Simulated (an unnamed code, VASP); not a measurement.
**Sr: VASP beside the unnamed code**

File INCAR:

```
PREC = Accurate
ENCUT = 600
EDIFF = 1E-6
ISMEAR = -1
SIGMA = 0.15
LREAL = False
LASPH = True
NELM = 100
ALGO = Normal
ISIF = 3
LWAVE = False
LCHARG = False
GGA = PS
IBRION = 2
NSW = 80
EDIFFG = -0.001
```

Contents of KPOINTS:

```
regular mesh
0
Gamma
  12 12 12
```

File POSCAR:

```
Sr
1.0
    0.0000000000      2.9584257833      2.9584257833
    2.9584257833      0.0000000000      2.9584257833
    2.9584257833      2.9584257833      0.0000000000
Sr
1
Direct
    0.0000000000      0.0000000000      0.0000000000
```

Input for the unnamed code:

```yaml
crystal:
  lattice:
    - [0.0, 2.9584257833, 2.9584257833]
    - [2.9584257833, 0.0, 2.9584257833]
    - [2.9584257833, 2.9584257833, 0.0]
  atoms:
    - { symbol: Sr, position: [0.0, 0.0, 0.0] }
basis:
  ecutwfc: 420
kpoints:
  mp_grid: { grid: [12, 12, 12] }
hamiltonian:
  xc: pbesol
  pseudopotentials: { kind: paw, paw: { folder: soft_1 } }
scf:
  occupations: { method: fermi_dirac, width: 0.15 }
output:
  forces: true
  stress: true
  eigenvalues: true
relax:
  adjacent_minimum: "off"
  f_tol: 0.001
  max_steps: 60
  cell: { stress_tol: 0.01 }
```

Alike in both runs: task relaxation of cell and atoms; functional PBEsol; k mesh 12 × 12 × 12; occupations fermi-dirac, width 0.15 eV; no spin polarisation.

```csv
,VASP,unnamed code
version,VASP 6.6.1,unnamed code
potentials or method,"VASP PAW PBE potentials, release 64 (Sr_sv)","scalar-relativistic, plane waves, PAW"
plane-wave cutoff (eV),600,420
valence electrons in the cell,10,10
```

```csv
,VASP,unnamed code,unnamed code less VASP
"gap on the k mesh at the Fermi level, each at its own relaxed structure (eV)",none,none,-
relaxed volume (Å³/atom),52.51,52.37,-0.135
relaxed length of the cell vector where the two differ most in proportion (Å),4.203,4.200,-0.0036
```

VASP's potentials were made for PBE, not for PBEsol, and the unnamed code warns of the same on its side. A gap of «none» marks a metal or a gap that the smearing closes.

Run times:

|  | VASP | unnamed code |
| --- | --- | --- |
| wall time | not given | 2.2 s |
| run on | 1 core | 4 threads |
| processor | Intel Xeon 8259CL | Arm Neoverse V2 |
| launch command | `mpirun -np 1 vasp_std > vasp.out` | `dft run input.yaml --threads 4 --pin off --max-ram 10240MiB --backend cpu --events-out ev --progress --plain --runs-dir out` |

Each run was timed once on a shared host, so it is rough. The unnamed code's time covers its whole relaxation, of 4 steps. The unnamed code was a development build. These times show the scale of the cost.
